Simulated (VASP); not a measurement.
A run of VASP 6.6.1 is set up as follows.

INCAR

```
SYSTEM = HoO3
PREC = Accurate
ENCUT = 600
EDIFF = 1E-6
ISMEAR = 0
SIGMA = 0.1
LREAL = .FALSE.
LASPH = .TRUE.
NELM = 200
ALGO = Normal
ISIF = 2
LWAVE = .FALSE.
LCHARG = .FALSE.
GGA = PE
NBANDS = 22
GGA_COMPAT = .FALSE.
LMAXMIX = 6
```

KPOINTS

```
regular mesh
0
G
  12 12 10
  0 0 0
```

File POSCAR:

```
HoO3
1.0
    3.9661065423      0.0000000000      0.0000000000
   -1.9830532712      3.4347490198      0.0000000000
    0.0000000000      0.0000000000      4.3515865568
Ho O
1 3
Direct
    0.0000000000      0.0000000000      0.5000000000
    0.0000000000      0.0000000000      0.0000000000
    0.6666666667      0.3333333333      0.6699823949
    0.6666666667      0.3333333333      0.3300176051
```

Potentials or basis: VASP PAW PBE potentials, release 64 (Ho_3, O), 4f in core.

Launch:

```bash
$ cat potpaw_PBE.64/Ho_3/POTCAR potpaw_PBE.64/O/POTCAR > POTCAR
$ mpirun -np 1 vasp_std > vasp.out
```

(1) Predict the band gap on the k mesh.

(2) What does it give for the largest force?

Results:

(1) zero (an odd number of electrons rules out a gap without spin polarisation).

(2) 0.277 eV/Å.

Caveat: spin-orbit coupling is left out, which moves the levels of the heavy elements; the 4f electrons are frozen in the core, so they carry no moment and show no levels; an odd number of electrons without spin polarisation forces a metal; a magnetic or distorted state may lie lower; the run has no spin polarisation.

Run time: the PBE single point behind this (4 atoms in its input) took 69 s (wall time) on one MPI rank of Intel Xeon 6975P-C (Granite Rapids). The host was shared, so the time is rough.
